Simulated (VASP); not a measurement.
# TiO2 (I4_1/amd) in VASP: further runs

The runs below take TiO2 through single point, with PBE.

All numbers are computed with VASP 6.6.1; they aren't measurements. Logs are shortened: lines on timing, memory, paths and dates and some standing lists are left out, and cuts for length are marked.

### Step 1. The cell of the first run

It takes space group I4_1/amd (No. 141, tetragonal). The conventional cell has a = 3.816 Å, b = 3.816 Å, c = 9.451 Å, α = 90.00°, β = 90.00°, γ = 90.00°. Ti (site symmetry -4m2) has 6 O at 1.95 to 1.98 Å within 2.6 Å. O (site symmetry 2mm) has 3 Ti at 1.95 to 1.98 Å and 2 O at 2.48 Å within 2.6 Å.

### Step 2. Single point, PBE (epitaxial xy strain +1.0%)

The input, INCAR:

```
ALGO = Normal
EDIFF = 1E-7
ENCUT = 520
GGA = PE
ISIF = 2
ISMEAR = -1
LASPH = True
LCHARG = True
LELF = True
LREAL = False
LVHAR = True
LWAVE = False
NBANDS = 33
NELM = 100
PREC = Accurate
SIGMA = 0.02
```

The input, KPOINTS:

```
k-points
0
Gamma
  10 10 10
```

The input, POSCAR:

```
TiO2
1.0
   -1.9077877987      1.9077877987      4.7253096290
    1.9077877987     -1.9077877987      4.7253096290
    1.9077877987      1.9077877987     -4.7253096290
Ti O
2 4
Direct
    0.7500000000      0.2500000000      0.5000000000
    0.0000000000      0.0000000000      0.0000000000
    0.5410001623      0.0410001623      0.5000000000
    0.7910001623      0.7910001623      0.0000000000
    0.2089998377      0.2089998377      0.0000000000
    0.9589998377      0.4589998377      0.5000000000
```

Potentials or basis: VASP PAW PBE potentials, release 64 (Ti_sv, O).

On the command line:

```console
cat potpaw_PBE.64/Ti_sv/POTCAR potpaw_PBE.64/O/POTCAR > POTCAR
mpirun -np 1 vasp_std > vasp.out
```

OUTCAR:

```text
EDIFF = 1E-7
   ENCUT = 520
   GGA = PE
   ISIF = 2
   ISMEAR = -1
   LASPH = True
   LREAL = False
   NELM = 100
   PREC = Accurate

 ion  position               nearest neighbor table
   1  0.750  0.250  0.500-   4 1.95   5 1.95   4 1.95   5 1.95   3 1.98   6 1.98
   2  0.000  0.000  0.000-   3 1.95   6 1.95   3 1.95   6 1.95   5 1.98   4 1.98
   3  0.541  0.041  0.500-   2 1.95   2 1.95   1 1.98
   4  0.791  0.791  0.000-   1 1.95   1 1.95   2 1.98
   5  0.209  0.209  0.000-   1 1.95   1 1.95   2 1.98
   6  0.959  0.459  0.500-   2 1.95   2 1.95   1 1.98

  LATTYP: Found a body centered tetragonal cell.
 ALAT       =     3.8155755974
 C/A-ratio  =     2.4768528409

  Lattice vectors:

 A1 = (  -1.9077877987,   1.9077877987,   4.7253096290)
 A2 = (   1.9077877987,  -1.9077877987,   4.7253096290)
 A3 = (   1.9077877987,   1.9077877987,  -4.7253096290)

Analysis of symmetry for initial positions (statically):
=====================================================================
 Subroutine PRICEL returns:
 Original cell was already a primitive cell.

 Routine SETGRP: Setting up the symmetry group for a
 body centered tetragonal supercell.

 Subroutine GETGRP returns: Found 16 space group operations
 (whereof  8 operations were pure point group operations)
 out of a pool of 16 trial point group operations.

The static configuration has the point symmetry D_2d.
 The point group associated with its full space group is D_4h.

Analysis of symmetry for dynamics (positions and initial velocities):
=====================================================================
 Subroutine PRICEL returns:
 Original cell was already a primitive cell.

 Routine SETGRP: Setting up the symmetry group for a
 body centered tetragonal supercell.

 Subroutine GETGRP returns: Found 16 space group operations
 (whereof  8 operations were pure point group operations)
 out of a pool of 16 trial point group operations.

The dynamic configuration has the point symmetry D_2d.
 The point group associated with its full space group is D_4h.

 Subroutine INISYM returns: Found 16 space group operations
 (whereof  8 operations are pure point group operations),
 and found     1 'primitive' translations

----------------------------------------------------------------------------------------

                                     Primitive cell

  volume of cell :      68.7940

  direct lattice vectors                    reciprocal lattice vectors
    -1.907787799  1.907787799  4.725309629     0.000000000  0.262083655  0.105813172
     1.907787799 -1.907787799  4.725309629     0.262083655  0.000000000  0.105813172
     1.907787799  1.907787799 -4.725309629     0.262083655  0.262083655  0.000000000

  length of vectors
     5.441310473  5.441310473  5.441310473     0.282638054  0.282638054  0.370642260

  position of ions in fractional coordinates (direct lattice)
     0.750000000  0.250000000  0.500000000
     0.000000000  0.000000000  0.000000000
     0.541000162  0.041000162  0.500000000
     0.791000162  0.791000162  0.000000000
     0.208999838  0.208999838  0.000000000
     0.958999838  0.458999838  0.500000000

  ion indices of the primitive-cell ions
   primitive index   ion index
                 1           1
                 2           2
                 3           3
                 4           4
                 5           5
                 6           6

----------------------------------------------------------------------------------------

 KPOINTS: k-points

Automatic generation of k-mesh.
 Grid dimensions read from file:
 generate k-points for:   10   10   10

 Generating k-lattice:

  Cartesian coordinates                     Fractional coordinates (reciprocal lattice)
     0.000000000  0.026208366  0.010581317     0.100000000  0.000000000 -0.000000000
     0.026208366  0.000000000  0.010581317     0.000000000  0.100000000 -0.000000000
     0.026208366  0.026208366  0.000000000     0.000000000  0.000000000  0.100000000

  Length of vectors
     0.028263805  0.028263805  0.037064226

  Shift w.r.t. Gamma in fractional coordinates (k-lattice)
     0.000000000  0.000000000  0.000000000

 Subroutine IBZKPT returns following result:
 ===========================================

 Found    102 irreducible k-points:

 Following reciprocal coordinates:
            Coordinates               Weight
  0.000000  0.000000  0.000000      1.000000
  0.100000  0.000000  0.000000      8.000000
  0.200000  0.000000  0.000000      8.000000
  0.300000  0.000000  0.000000      8.000000
  0.400000 -0.000000  0.000000      8.000000
  0.500000  0.000000  0.000000      4.000000
[... 16 lines left out ...]
  0.300000  0.300000  0.000000      8.000000
  0.400000  0.300000  0.000000     16.000000
 [... further k-points ...]
   k-points           NKPTS =    102   k-points in BZ     NKDIM =    102   number of bands    NBANDS=     33
   number of dos      NEDOS =    301   number of ions     NIONS =      6
   total plane-waves  NPLWV =  64000
   dimension x,y,z NGX =    40 NGY =   40 NGZ =   40
   dimension x,y,z NGXF=    80 NGYF=   80 NGZF=   80
   ions per type =               2   4
   NGX,Y,Z   is equivalent  to a cutoff of  12.22, 12.22, 12.22 a.u.
   NGXF,Y,Z  is equivalent  to a cutoff of  24.44, 24.44, 24.44 a.u.
 SYSTEM =  unknown system
   PREC   = accura    normal or accurate (medium, high low for compatibility)
   ISTART =      0    job   : 0-new  1-cont  2-samecut
   ICHARG =      2    charge: 1-file 2-atom 10-const
   ISPIN  =      1    spin polarized calculation?
   LNONCOLLINEAR =      F non collinear calculations
   LSORBIT =      F    spin-orbit coupling
   LASPH  =      T    aspherical Exc in radial PAW
   ENCUT  =  520.0 eV  38.22 Ry    6.18 a.u.  10.12 10.12 10.12*2*pi/ulx,y,z
   NELM   =    100;   NELMIN=  2; NELMDL= -5     # of ELM steps
   EDIFF  = 0.1E-06   stopping-criterion for ELM
   LREAL  =      F    real-space projection
   EDIFFG = 0.1E-05   stopping-criterion for IOM
   NSW    =      0    number of steps for IOM
   IBRION =     -1    ionic relax: 0-MD 1-quasi-New 2-CG
   NFREE  =      0    steps in history (QN), initial steepest desc. (CG)
   ISIF   =      2    stress and relaxation
   ISYM   =      2    0-nonsym 1-usesym 2-fastsym
   POTIM  = 0.5000    time-step for ionic-motion
   TEBEG  =    0.0;   TEEND  =   0.0 temperature during run
   PSTRESS=    0.0 pullay stress
   NELECT =      48.0000    total number of electrons
   NUPDOWN=      -1.0000    fix difference up-down
   EMIN   =  10.00;   EMAX   =-10.00  energy-range for DOS
   EFERMI =   0.00;   METHOD = LEGACY
   ISMEAR =    -1;   SIGMA  =   0.02  broadening in eV -4-tet -1-fermi 0-gaus
   EFERMI_NEDOS =   21; number of points for ismear=-14 and -15
   IALGO  =     38    algorithm
   IMIX   =      4    mixing-type and parameters
     AMIX     =   0.40;   BMIX     =  1.00
     AMIX_MAG =   1.60;   BMIX_MAG =  1.00
  volume/ion in A,a.u.               =      11.47        77.37
  Fermi-wavevector in a.u.,A,eV,Ry     =   1.452017  2.743915 28.685899  2.108354
  Thomas-Fermi vector in A             =   2.569448
   LORBIT       =      0    0 simple, 1 ext, 2 COOP (PROOUT), +10 PAW based schemes
   GGA     = PE    functional components
   LHFCALC =     F    Hartree Fock is set to
   AEXX    =    0.0000 exact exchange contribution
   IVDW    =     0    specifies the selected vdW correction
   LEPSILON=     F    determine dielectric tensor
   LRPA    =     F    only Hartree local field effects (RPA)
 non-spin polarized calculation
  energy-cutoff  :      520.00
  volume of cell :       68.79
 maximum number of plane-waves:      1871
   NGX = 21   NGY = 21   NGZ = 21

 number of electron      47.9999991 magnetization

 Free energy of the ion-electron system (eV)
  ---------------------------------------------------
  ext. energy  EPLUGINS =         0.00000000
  ---------------------------------------------------
  free energy    TOTEN  =       -53.83983209 eV

  energy without entropy =      -53.83983209  energy(sigma->0) =      -53.83983209

 E-fermi :   3.8355     XC(G=0): -10.6904

 val. band max:        3.2985506268   @ k =  -0.4000   0.4000   0.0000
 cond. band min:       5.3510559421   @ k =   0.0000   0.0000   0.0000
 fundamental gap:      2.0525053154
 Fermi energy:         3.8354984540

 k-point     1 :       0.0000    0.0000    0.0000
  band No.  band energies     occupation
      1     -53.1400      2.00000
      2     -53.0796      2.00000
      3     -29.5958      2.00000
      4     -29.3599      2.00000
      5     -29.3599      2.00000
      6     -29.2867      2.00000
[... 25 lines left out ...]
     32       8.4425      0.00000
     33       8.6063      0.00000

 k-point     2 :       0.1000    0.0000    0.0000
  band No.  band energies     occupation
      1     -53.1388      2.00000
      2     -53.0805      2.00000
      3     -29.5931      2.00000
      4     -29.3725      2.00000
      5     -29.3609      2.00000
      6     -29.2913      2.00000
[... 25 lines left out ...]
     32       8.5742      0.00000
     33       8.7963      0.00000

 k-point     3 :       0.2000    0.0000    0.0000
  band No.  band energies     occupation
      1     -53.1352      2.00000
      2     -53.0831      2.00000
      3     -29.5861      2.00000
      4     -29.4038      2.00000
      5     -29.3634      2.00000
      6     -29.3022      2.00000
[... 25 lines left out ...]
     32       8.8178      0.00000
     33       9.2512      0.00000

 k-point     4 :       0.3000    0.0000    0.0000
  band No.  band energies     occupation
      1     -53.1301      2.00000
      2     -53.0869      2.00000
      3     -29.5776      2.00000
      4     -29.4413      2.00000
      5     -29.3661      2.00000
      6     -29.3125      2.00000
[... 25 lines left out ...]
     32       9.0338      0.00000
     33       9.5803      0.00000

 k-point     5 :       0.4000   -0.0000    0.0000
  band No.  band energies     occupation
      1     -53.1252      2.00000
      2     -53.0909      2.00000
      3     -29.5699      2.00000
      4     -29.4724      2.00000
      5     -29.3681      2.00000
      6     -29.3174      2.00000
[... 604 lines left out ...]
 k-point    22 :      -0.2000    0.2000    0.0000
  band No.  band energies     occupation
      1     -53.1329      2.00000
      2     -53.0840      2.00000
      3     -29.5921      2.00000
      4     -29.4220      2.00000
      5     -29.3787      2.00000
      6     -29.3213      2.00000
[... 25 lines left out ...]
     32       9.5871      0.00000
     33       9.7064      0.00000

 k-point    23 :       0.3000    0.3000    0.0000
  band No.  band energies     occupation
      1     -53.1177      2.00000
      2     -53.0968      2.00000
      3     -29.5516      2.00000
      4     -29.4948      2.00000
      5     -29.3990      2.00000
      6     -29.3513      2.00000
[... 25 lines left out ...]
     32       9.7550      0.00000
     33      10.4472      0.00000

 k-point    24 :       0.4000    0.3000    0.0000
  band No.  band energies     occupation
      1     -53.1139      2.00000
      2     -53.0995      2.00000
      3     -29.5543      2.00000
      4     -29.5155      2.00000
      5     -29.4000      2.00000
      6     -29.3666      2.00000
[... 25 lines left out ...]
     32       9.7967      0.00000
     33      10.5612      0.00000

 [... further k-points ...]

------------------------ aborting loop because EDIFF is reached ----------------------------------------

  FORCE on cell =-STRESS in cart. coord.  units (eV):
  Direction    XX          YY          ZZ          XY          YZ          ZX
  --------------------------------------------------------------------------------------
  -------------------------------------------------------------------------------------
  Total        0.9429975      0.9429975      2.4440790      0.0000000      0.0000000      0.0000000
  in kB       21.9619424     21.9619424     56.9213804      0.0000000      0.0000000      0.0000000
  external PRESSURE =      33.6150884 kB  Pullay stress =       0.0000000 kB

 VOLUME and BASIS-vectors are now :
 -----------------------------------------------------------------------------
  energy-cutoff  :      520.00
  volume of cell :       68.79
      direct lattice vectors                 reciprocal lattice vectors
    -1.907787799  1.907787799  4.725309629     0.000000000  0.262083655  0.105813172
     1.907787799 -1.907787799  4.725309629     0.262083655  0.000000000  0.105813172
     1.907787799  1.907787799 -4.725309629     0.262083655  0.262083655  0.000000000

 POSITION                                       TOTAL-FORCE (eV/Angst)
 -----------------------------------------------------------------------------------
      0.00000      1.90779      2.36265         0.000000      0.000000      0.000000
      0.00000      0.00000      0.00000         0.000000      0.000000      0.000000
      0.00000      1.90779      0.38748        -0.000000      0.000000     -0.126595
      0.00000      0.00000      7.47544         0.000000     -0.000000     -0.126595
      0.00000      0.00000      1.97518         0.000000     -0.000000      0.126595
      0.00000      1.90779      4.33783        -0.000000      0.000000      0.126595
 -----------------------------------------------------------------------------------
    total drift:                               -0.000000      0.000000      0.000000

  FREE ENERGIE OF THE ION-ELECTRON SYSTEM (eV)
  ---------------------------------------------------
  free  energy   TOTEN  =       -53.8398320913 eV

  energy  without entropy=      -53.8398320913  energy(sigma->0) =      -53.83983209
```

Wall time 13 min (1 thread of Intel Xeon 8259CL, shared host); peak memory 0.36 GiB.

What came out:

| Property | Result |
| --- | --- |
| Free energy | -53.8398 eV |
| Pressure | 3.4 GPa |
| Largest force | 0.127 eV/Å |
| Band gap on the k mesh | 2.05 eV (least direct gap 2.40 eV) |

Forces in eV/Å, atoms in the order of the input:
```
Ti   0.000  0.000  0.000
Ti   0.000  0.000  0.000
O    0.000  0.000 -0.127
O    0.000  0.000 -0.127
O    0.000  0.000  0.127
O    0.000  0.000  0.127
```

Stress tensor (GPa, compression positive):
```
2.20 0.00 0.00
0.00 2.20 0.00
0.00 0.00 5.69
```

Caveat: the cell differs from its parent crystal (epitaxial xy strain +1.0%); the cell stands under pressure.

(Part 1 of 2 ends here.)
